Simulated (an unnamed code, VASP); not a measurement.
**CrO2 in VASP and in the unnamed code**

```
CELL_PARAMETERS angstrom
4.18787 0.00000 0.00000
0.00000 4.18787 0.00000
0.00000 0.00000 2.76318
ATOMIC_POSITIONS crystal
Cr 0.00000 0.00000 0.00000
Cr 0.50000 0.50000 0.50000
O 0.30100 0.30100 0.00000
O 0.19900 0.80100 0.50000
O 0.69900 0.69900 0.00000
O 0.80100 0.19900 0.50000
```

Alike in both runs: task single point; functional PBE; k mesh 6 × 6 × 8; occupations gaussian, width 0.05 eV; collinear spin.

```csv
,VASP,unnamed code
version,VASP 6.6.1,unnamed code
potentials or method,"VASP PAW PBE potentials, release 64 (Cr_pv, O)","scalar-relativistic, plane waves, PAW"
plane-wave cutoff (eV),600,420
valence electrons in the cell,48,52
```

VASP gave:

| Item | Value |
| --- | --- |
| gap on the k mesh at the Fermi level (eV) | none |
| rms of the force components (eV/Å) | 0.062 |
| net moment per atom (μB) | 0.67 |
| size of the moment on the site where the two differ most (μB) | 1.98 |

What did the unnamed code give for the same quantities?

gap on the k mesh at the Fermi level (eV): none; rms of the force components (eV/Å): 0.050; net moment per atom (μB): 0.67; size of the moment on the site where the two differ most (μB): 1.57.

Site moments also hang on the region over which each program counts them. Atom by atom the forces differ by 0.013 eV/Å (rms over components). A gap of «none» marks a metal or a gap that the smearing closes. VASP's potentials hold 48 valence electrons a cell and the unnamed code's 52, so a difference there can come from the potentials and not from the codes.

Run times:

- unnamed code: 80 s of wall time on 2 threads of an Intel Xeon at 2.5 GHz (Skylake/Cascade Lake), started by `dft run input.yaml --threads 2 --pin off --max-ram 4096MiB --backend cpu --events-out ev --progress --plain --runs-dir out`.

Each run was timed once on a shared host, so it is rough. A run may also have computed things that aren't shown. The unnamed code was a development build. These times show the scale of the cost.
